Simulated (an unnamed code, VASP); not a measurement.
**AlB3Sb4 in VASP and in the unnamed code**

POSCAR

```
AlB3Sb4
1.0
   -2.7264409218      2.7264409218      5.4148288958
    2.7264409218     -2.7264409218      5.4148288958
    2.7264409218      2.7264409218     -5.4148288958
B Sb Al
3 4 1
Direct
    0.7500000000      0.2500000000      0.5000000000
    0.5000000000      0.5000000000      0.0000000000
    0.2500000000      0.7500000000      0.5000000000
    0.1402355735      0.5942214578      0.0000000000
    0.8597644265      0.8597644265      0.4539858843
    0.5942214578      0.1402355735      0.0000000000
    0.4057785422      0.4057785422      0.5460141157
    0.0000000000      0.0000000000      0.0000000000
```

Contents of INCAR.step1:

```
SYSTEM = AlB3Sb4
  ALGO = Normal
  EDIFF = 1E-4
  ENCUT = 520
  GGA = PE
  ISMEAR = 0
  LASPH = .True.
  LCHARG = .False.
  LREAL = .False.
  LWAVE = .True.
  NBANDS = 26
  NELM = 60
  PREC = Accurate
  SIGMA = 0.01
```

The input INCAR.step2:

```
SYSTEM = AlB3Sb4
  ALGO = Normal
  EDIFF = 1E-6
  ENCUT = 520
  ISIF = 2
  ISMEAR = 0
  ISTART = 1
  LASPH = .True.
  LCHARG = .True.
  LELF = .True.
  LMIXTAU = .True.
  LREAL = .False.
  LVHAR = .True.
  LWAVE = .False.
  METAGGA = R2SCAN
  NBANDS = 26
  NELM = 60
  PREC = Accurate
  SIGMA = 0.01
```

Contents of KPOINTS:

```
k-points
0
Gamma
  6 6 6
  0 0 0
```

Input for the unnamed code:

```yaml
crystal:
  lattice:
    - [-2.7264409218, 2.7264409218, 5.4148288958]
    - [2.7264409218, -2.7264409218, 5.4148288958]
    - [2.7264409218, 2.7264409218, -5.4148288958]
  atoms:
    - { symbol: B, position: [0.75, 0.25, 0.5] }
    - { symbol: Sb, position: [0.1402355735, 0.5942214578, 0.0] }
    - { symbol: B, position: [0.5, 0.5, 0.0] }
    - { symbol: Sb, position: [0.8597644265, 0.8597644265, 0.4539858843] }
    - { symbol: B, position: [0.25, 0.75, 0.5] }
    - { symbol: Sb, position: [0.5942214578, 0.1402355735, 0.0] }
    - { symbol: Al, position: [0.0, 0.0, 0.0] }
    - { symbol: Sb, position: [0.4057785422, 0.4057785422, 0.5460141157] }
kpoints:
  mp_grid: { grid: [6, 6, 6] }
hamiltonian:
  xc: r2scan
scf:
  occupations: { method: fixed }
  n_extra_bands: 6
output:
  forces: true
  stress: true
  eigenvalues: true
```

Alike in both runs: task single point; functional r2SCAN; k mesh 6 × 6 × 6; no spin polarisation.

```csv
,VASP,unnamed code
version,VASP 6.6.1,unnamed code
potentials or method,"VASP PAW PBE potentials, release 64 (B, Sb, Al)","plane waves, PAW"
plane-wave cutoff (eV),520,500
occupations,"gaussian, width 0.01 eV",fixed
valence electrons in the cell,32,72
```

The unnamed code gave:

- gap on the k mesh at the Fermi level (eV): 0.43
- pressure (GPa): 2.8
- rms of the force components (eV/Å): 0.017

Q: Which values does VASP return?

A: gap on the k mesh at the Fermi level (eV): 0.42; pressure (GPa): 3.2; rms of the force components (eV/Å): 0.014.

VASP's potentials were made for PBE, not for r2SCAN. VASP's potentials hold 32 valence electrons a cell and the unnamed code's 72, so a difference there can come from the potentials and not from the codes.

Spin-orbit coupling is off throughout.

Cost of the runs:

- unnamed code: 21 s of wall time on 2 threads of an Arm Neoverse V1, started by `dft run input.yaml --threads 2 --pin off --max-ram 3686MiB --backend cpu --events-out ev --progress --plain --runs-dir out`.

Each run was timed once on a host shared with other jobs, which can slow it. A time includes anything else that the run computed. The unnamed code was a development build. These times show the scale of the cost.
